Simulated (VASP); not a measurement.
Runs of VASP 6.6.1 on Sc. The structure is that of space group Fm-3m (No. 225), or close to it. The cells are those of the table. This isn't the form of Sc at room conditions, which is hcp.

```csv
task,cell,cutoff (eV),smearing,gap on the mesh (eV),pressure (GPa)
electric field gradients,"a = 3.266 Å, angles 60.0°, 1 atom",400,fermi-dirac 0.03 eV,none,0.0
electric field gradients,"a = 3.200 Å, angles 60.0°, 1 atom",400,fermi-dirac 0.03 eV,none,(a)
electric field gradients,"a = 3.233 Å, angles 60.0°, 1 atom",400,fermi-dirac 0.03 eV,none,(b)
single point,"a = 3.266 Å, angles 60.0°, 1 atom",500,fermi-dirac 0.03 eV,none,0.0
electric field gradients,"a = 3.298 Å, angles 60.0°, 1 atom",400,fermi-dirac 0.03 eV,none,-1.5
electric field gradients,"a = 3.330 Å, angles 60.0°, 1 atom",400,fermi-dirac 0.03 eV,none,-2.7
electric field gradients,"a = 3.266 Å, angles 60.0°, 1 atom",400,gaussian 0.005 eV,none,0.1
```

Alike in all rows: level PBE; potentials or basis VASP PAW PBE potentials, release 64 (Sc_sv); no spin polarisation; k mesh 13 × 13 × 13.

Question: Fill in the values left out.

Answer: (a) 3.4; (b) 1.6.

Caveats: the cell stands under pressure (at least some runs).

A gap of «none» marks levels without a gap at the run's occupations.

Timing: 7 timed runs behind this took 17 to 20 s of wall time each (median 18 s), on one MPI rank of AMD EPYC 7R13 (Zen 3). Among them: PBE single point, 17 s. Launch command: `mpirun -np 1 vasp_std > vasp.out`. The hosts were shared with other jobs.
